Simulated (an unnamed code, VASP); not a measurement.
# One calculation of I, two programs

```xyz
1
Lattice="2.5383 -3.7066 0.0000 2.5383 3.7066 0.0000 -1.6209 0.0000 2.3811" Properties=species:S:1:pos:R:3 pbc="T T T"
I     1.7279    0.0000    1.1905
```

Alike in both runs: task relaxation of cell and atoms; functional PBE; k mesh 5 × 5 × 8; occupations fermi-dirac, width 0.05 eV; no spin polarisation.

|  | VASP | unnamed code |
| --- | --- | --- |
| version | VASP 6.6.1 | unnamed code |
| potentials or method | VASP PAW PBE potentials, release 64 (I), cutoff 600 eV | all-electron LAPW, scalar-relativistic |

|  | VASP | unnamed code | unnamed code less VASP |
| --- | --- | --- | --- |
| relaxed volume (Å³/atom) | 52.14 | 52.08 | -0.054 |
| relaxed length of the cell vector where the two differ most in proportion (Å) | 2.951 | 2.953 | +0.0027 |

The unnamed code ran all-electron here, and VASP with PAW potentials.

Neither program's run includes spin-orbit coupling. Noted on VASP's run: the volume moved by over 15 %. Noted on the unnamed code's run: the k mesh is thin for a metal, which can move the energy by tens of meV per atom; the volume moved by over 15 %.

How long it took:

|  | VASP | unnamed code |
| --- | --- | --- |
| wall time | not given | 44 s |
| run on | 1 core | 1 thread |
| processor | AMD EPYC 9R45 (Zen 5) | Arm Neoverse V2 |
| launch command | `mpirun -np 1 vasp_std > vasp.out` | `dft run input.yaml --threads 1 --pin off --max-ram 3072MiB --backend cpu --events-out ev --progress --plain --runs-dir out` |

Each time is that of a single run on a shared host, so it is rough. The unnamed code's time covers its whole relaxation, of 11 steps. The unnamed code was a development build. These times show the scale of the cost.
